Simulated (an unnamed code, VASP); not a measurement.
Rh in VASP and in the unnamed code

```
Rh
1.0
     1.42104    0.82044    6.86782
    -1.42104    0.82044    6.86782
     0.00000   -1.64088    6.86782
Rh
3
Direct
  0.00000 0.00000 0.00000
  0.22222 0.22222 0.22222
  0.77778 0.77778 0.77778
```

Alike in both runs: task relaxation of cell and atoms; functional PBEsol; k mesh 9 × 9 × 9; occupations gaussian, width 0.1 eV; no spin polarisation.

|  | VASP | unnamed code |
| --- | --- | --- |
| version | VASP 6.6.1 | unnamed code |
| potentials or method | VASP PAW PBE potentials, release 64 (Rh_pv) | scalar-relativistic, plane waves, PAW |
| plane-wave cutoff (eV) | 500 | 420 |
| valence electrons in the cell | 45 | 51 |

|  | VASP | unnamed code | unnamed code less VASP |
| --- | --- | --- | --- |
| gap on the k mesh at the Fermi level, each at its own relaxed structure (eV) | none | none | - |
| relaxed volume (Å³/atom) | 13.52 | 13.54 | +0.016 |
| relaxed length of the cell vector where the two differ most in proportion (Å) | 6.710 | 6.710 | -0.0003 |

VASP's potentials were made for PBE, not for PBEsol. A gap of «none» marks a metal or a gap that the smearing closes. VASP's potentials hold 45 valence electrons a cell and the unnamed code's 51, so a difference there can come from the potentials and not from the codes.

Noted on VASP's run: the volume moved by over 15 %.
